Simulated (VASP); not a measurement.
# TiO3 (P1) in VASP: a series of runs, part 2 of 2

VASP 6.6.1. The steps go on from the part before.

### 3 Single point, r2SCAN, collinear spin

POSCAR

```
TiO3
1.0
    3.9674570000     -0.0295270000      0.0315780000
   -0.0295270000      3.9503460000     -0.0313140000
    0.0337490000     -0.0334670000      4.2417040000
Ti O
1 3
Direct
    0.5001340000      0.4971060000      0.5311910000
    0.4960250000      0.4994230000      0.1231740000
    0.5046830000      0.9978420000      0.6181740000
    0.0047290000      0.4985170000      0.6107370000
```

INCAR.step1

```
ALGO = Normal ; EDIFF = 1E-5
ENCUT = 580 ; GGA = PE
GGA_COMPAT = False ; ISMEAR = -1
ISPIN = 2 ; LASPH = True
LCHARG = False ; LMAXMIX = 4
LREAL = False ; LWAVE = True
MAGMOM = 1 0 0 0 ; NBANDS = 27
NELM = 200 ; PREC = Accurate
SIGMA = 0.1
```

INCAR.step2

```
ALGO = Normal ; EDIFF = 1E-6
ENCUT = 580 ; GGA_COMPAT = False
ISIF = 2 ; ISMEAR = -1
ISPIN = 2 ; ISTART = 1
LASPH = True ; LCHARG = True
LELF = True ; LMAXMIX = 4
LMIXTAU = True ; LORBIT = 11
LREAL = False ; LVHAR = True
LWAVE = False ; MAGMOM = 1 0 0 0
METAGGA = R2SCAN ; NBANDS = 27
NELM = 200 ; PREC = Accurate
SIGMA = 0.1
```

KPOINTS

```
k-points
0
Gamma
  5 5 4
```

Potentials or basis: VASP PAW PBE potentials, release 64 (Ti_sv, O).

Command:

```bash
$ cat potpaw_PBE.64/Ti_sv/POTCAR potpaw_PBE.64/O/POTCAR > POTCAR
$ cp INCAR.step1 INCAR
$ mpirun -np 1 vasp_std > vasp.out
$ cp INCAR.step2 INCAR
$ mpirun -np 1 vasp_std > vasp.out
```

OUTCAR:

```text
EDIFF = 1E-6
   ENCUT = 580
   ISIF = 2
   ISMEAR = -1
   ISPIN = 2
   ISTART = 1
   LASPH = True
   LORBIT = 11
   LREAL = False
   METAGGA = R2SCAN
   NELM = 200
   PREC = Accurate

 ion  position               nearest neighbor table
   1  0.500  0.497  0.531-   2 1.73   4 1.99   3 2.01   3 2.01   4 2.04
   2  0.496  0.499  0.123-   1 1.73
   3  0.505  0.998  0.618-   1 2.01   1 2.01
   4  0.005  0.499  0.611-   1 1.99   1 2.04

  LATTYP: Found a triclinic cell.
 ALAT       =     5.8423841623
 B/A-ratio  =     0.6761932021
 C/A-ratio  =     0.9862202792
 COS(alpha) =     0.0013728410
 COS(beta)  =     0.5274834873
 COS(gamma) =     0.6877191179

  Lattice vectors:

 A1 = (  -0.0632760000,   3.9838130000,  -4.2730180000)
 A2 = (  -0.0295270000,   3.9503460000,  -0.0313140000)
 A3 = (   3.9337080000,   0.0039400000,  -4.2101260000)

Analysis of symmetry for initial positions (statically):
=====================================================================
 Subroutine PRICEL returns:
 Original cell was already a primitive cell.

 Routine SETGRP: Setting up the symmetry group for a
 triclinic supercell.

 Subroutine GETGRP returns: Found  1 space group operations
 (whereof  1 operations were pure point group operations)
 out of a pool of  2 trial point group operations.

The static configuration has the point symmetry C_1 .

Analysis of symmetry for dynamics (positions and initial velocities):
=====================================================================
 Subroutine PRICEL returns:
 Original cell was already a primitive cell.

 Routine SETGRP: Setting up the symmetry group for a
 triclinic supercell.

 Subroutine GETGRP returns: Found  1 space group operations
 (whereof  1 operations were pure point group operations)
 out of a pool of  2 trial point group operations.

The dynamic configuration has the point symmetry C_1 .

Analysis of structural, dynamic, and magnetic symmetry:
=====================================================================
 Subroutine PRICEL returns:
 Original cell was already a primitive cell.

 Routine SETGRP: Setting up the symmetry group for a
 triclinic supercell.

 Subroutine GETGRP returns: Found  1 space group operations
 (whereof  1 operations were pure point group operations)
 out of a pool of  2 trial point group operations.

The overall configuration has the point symmetry C_1 .

 Subroutine INISYM returns: Found  1 space group operations
 (whereof  1 operations are pure point group operations),
 and found     1 'primitive' translations

----------------------------------------------------------------------------------------

                                     Primitive cell

  volume of cell :      66.4675

  direct lattice vectors                    reciprocal lattice vectors
     3.967457000 -0.029527000  0.031578000     0.252080372  0.001868402 -0.001990929
    -0.029527000  3.950346000 -0.031314000     0.001868402  0.253172065  0.001982659
     0.033749000 -0.033467000  4.241704000    -0.001862857  0.001855111  0.235783769

  length of vectors
[... 81 lines left out ...]
   LNONCOLLINEAR =      F non collinear calculations
   LSORBIT =      F    spin-orbit coupling
   LASPH  =      T    aspherical Exc in radial PAW
   ENCUT  =  580.0 eV  42.63 Ry    6.53 a.u.   7.79  7.76  8.33*2*pi/ulx,y,z
   NELM   =    200;   NELMIN=  2; NELMDL=  0     # of ELM steps
   EDIFF  = 0.1E-05   stopping-criterion for ELM
   LREAL  =      F    real-space projection
   EDIFFG = 0.1E-04   stopping-criterion for IOM
   NSW    =      0    number of steps for IOM
   IBRION =     -1    ionic relax: 0-MD 1-quasi-New 2-CG
   NFREE  =      0    steps in history (QN), initial steepest desc. (CG)
   ISIF   =      2    stress and relaxation
   ISYM   =      2    0-nonsym 1-usesym 2-fastsym
   POTIM  = 0.5000    time-step for ionic-motion
   TEBEG  =    0.0;   TEEND  =   0.0 temperature during run
   PSTRESS=    0.0 pullay stress
   NELECT =      30.0000    total number of electrons
   NUPDOWN=      -1.0000    fix difference up-down
   EMIN   =  10.00;   EMAX   =-10.00  energy-range for DOS
   EFERMI =   0.00;   METHOD = LEGACY
   ISMEAR =    -1;   SIGMA  =   0.10  broadening in eV -4-tet -1-fermi 0-gaus
   EFERMI_NEDOS =   21; number of points for ismear=-14 and -15
   IALGO  =     38    algorithm
   IMIX   =      4    mixing-type and parameters
     AMIX     =   0.40;   BMIX     =  1.00
     AMIX_MAG =   1.60;   BMIX_MAG =  1.00
  volume/ion in A,a.u.               =      16.62       112.14
  Fermi-wavevector in a.u.,A,eV,Ry     =   1.255776  2.373072 21.456022  1.576973
  Thomas-Fermi vector in A             =   2.389516
   LORBIT       =     11    0 simple, 1 ext, 2 COOP (PROOUT), +10 PAW based schemes
   METAGGA = R2SCAN    functional components
   LHFCALC =     F    Hartree Fock is set to
   AEXX    =    0.0000 exact exchange contribution
   IVDW    =     0    specifies the selected vdW correction
   LEPSILON=     F    determine dielectric tensor
   LRPA    =     F    only Hartree local field effects (RPA)
 spin polarized calculation
  energy-cutoff  :      580.00
  volume of cell :       66.47
 maximum number of plane-waves:      2121
   NGX = 15   NGY = 15   NGZ = 17

 number of electron      29.9999993 magnetization      -0.0002767

 number of electron      29.9999993 magnetization       0.0000407

 Free energy of the ion-electron system (eV)
  ---------------------------------------------------
  ext. energy  EPLUGINS =         0.00000000
  ---------------------------------------------------
  free energy    TOTEN  =       -37.04614617 eV

  energy without entropy =      -36.85643665  energy(sigma->0) =      -36.95129141

 E-fermi :  -1.8358     XC(G=0):  -8.9266

 val. band max:       -1.8362848038   @ k =   0.0000   0.0000   0.5000
 cond. band min:      -1.8266367214   @ k =  -0.2000   0.2000  -0.0000
 fundamental gap:      0.0096480824
 Fermi energy:        -1.8358495684

 spin component 1

 k-point     1 :       0.0000    0.0000    0.0000
  band No.  band energies     occupation
      1     -59.6913      1.00000
      2     -35.0075      1.00000
      3     -34.8347      1.00000
      4     -34.8316      1.00000
      5     -19.3013      1.00000
      6     -18.6242      1.00000
[... 709 lines left out ...]
     26      15.2572      0.00000
     27      16.0362      0.00000

 [... further k-points ...]

 spin component 2

 k-point     1 :       0.0000    0.0000    0.0000
  band No.  band energies     occupation
      1     -59.6913      1.00000
      2     -35.0075      1.00000
      3     -34.8347      1.00000
      4     -34.8316      1.00000
      5     -19.3012      1.00000
      6     -18.6241      1.00000
[... 709 lines left out ...]
     26      15.2570      0.00000
     27      16.0362      0.00000

 [... further k-points ...]

------------------------ aborting loop because EDIFF is reached ----------------------------------------

  FORCE on cell =-STRESS in cart. coord.  units (eV):
  Direction    XX          YY          ZZ          XY          YZ          ZX
  --------------------------------------------------------------------------------------
  -------------------------------------------------------------------------------------
  Total       -5.1065212     -5.0091729     -2.8477375     -0.0978231      0.0902322     -0.1287190
  in kB     -123.0910350   -120.7444860    -68.6437882     -2.3579929      2.1750184     -3.1027308
  external PRESSURE =    -104.1597697 kB  Pullay stress =       0.0000000 kB

 VOLUME and BASIS-vectors are now :
 -----------------------------------------------------------------------------
  energy-cutoff  :      580.00
  volume of cell :       66.47
      direct lattice vectors                 reciprocal lattice vectors
     3.967457000 -0.029527000  0.031578000     0.252080372  0.001868402 -0.001990929
    -0.029527000  3.950346000 -0.031314000     0.001868402  0.253172065  0.001982659
     0.033749000 -0.033467000  4.241704000    -0.001862857  0.001855111  0.235783769

 POSITION                                       TOTAL-FORCE (eV/Angst)
 -----------------------------------------------------------------------------------
      1.98751      1.93120      2.25338         0.055749      0.019907      1.894354
      1.95737      1.95413      0.52249         0.060169     -0.027449     -0.668336
      1.99371      3.90623      2.60680        -0.025816      0.020777     -0.649500
      0.02465      1.94874      2.57510        -0.090102     -0.013235     -0.576518
 -----------------------------------------------------------------------------------
    total drift:                                0.000951     -0.001853      0.006063

  FREE ENERGIE OF THE ION-ELECTRON SYSTEM (eV)
  ---------------------------------------------------
  free  energy   TOTEN  =       -37.0461461696 eV

  energy  without entropy=      -36.8564366547  energy(sigma->0) =      -36.95129141

 total charge

# of ion       s       p       d       tot
------------------------------------------
    1        2.215   6.256   1.733  10.204
    2        1.602   3.304   0.000   4.905
    3        1.590   3.276   0.000   4.866
    4        1.591   3.274   0.000   4.865
--------------------------------------------------
tot          6.998  16.109   1.733  24.840

 magnetization (x)

# of ion       s       p       d       tot
------------------------------------------
    1        0.000  -0.000  -0.000  -0.000
    2        0.000   0.000   0.000   0.000
    3       -0.000  -0.000   0.000  -0.000
    4        0.000   0.000   0.000   0.000
--------------------------------------------------
tot          0.000   0.000  -0.000   0.000
```

It took 40 min on 1 thread of Oxide Virtual Turin-like, shared host; peak memory 0.31 GiB.

Results:

```
Free energy                                           : -37.0461 eV
Pressure                                              : -10.4 GPa
Largest force                                         : 1.895 eV/Å
Band gap on the k mesh                                : zero (filled and empty bands overlap)
Net moment                                            : 0.00 μB per cell
Valence electrons inside the program's atomic spheres : Ti 10.20; O 4.91, 4.87 (each value once)
```

Forces on the atoms (eV/Å):
```
Ti   0.056  0.020  1.894
O    0.060 -0.027 -0.668
O   -0.026  0.021 -0.649
O   -0.090 -0.013 -0.577
```

Levels at points of the mesh, in eV from the Fermi level:
Spin up:
```tsv
k point	band 12	band 13	band 14	band 15	band 16	band 17	band 18	band 19
(0.00, 0.00, 0.00)	-0.85	-0.73	-0.47	-0.15	-0.04	3.58	4.81	4.91
(0.00, 0.00, 0.50)	-0.99	-0.98	-0.60	-0.10	0.00	3.59	5.36	5.41
```
Spin down:
| k point | band 12 | band 13 | band 14 | band 15 | band 16 | band 17 | band 18 | band 19 |
| --- | --- | --- | --- | --- | --- | --- | --- | --- |
| (0.00, 0.00, 0.00) | -0.85 | -0.73 | -0.47 | -0.15 | -0.04 | 3.58 | 4.81 | 4.91 |
| (0.00, 0.00, 0.50) | -0.99 | -0.98 | -0.60 | -0.10 | 0.00 | 3.59 | 5.36 | 5.41 |

Caveat: the k points lie up to 0.37 Å⁻¹ apart, too coarse for converged energies and pressures of a metal; the PAW data sets were made with another functional, which shifts forces and pressure a little; semilocal functionals often make such compounds metallic where correlation or magnetic order opens a gap, which also shifts bond lengths.
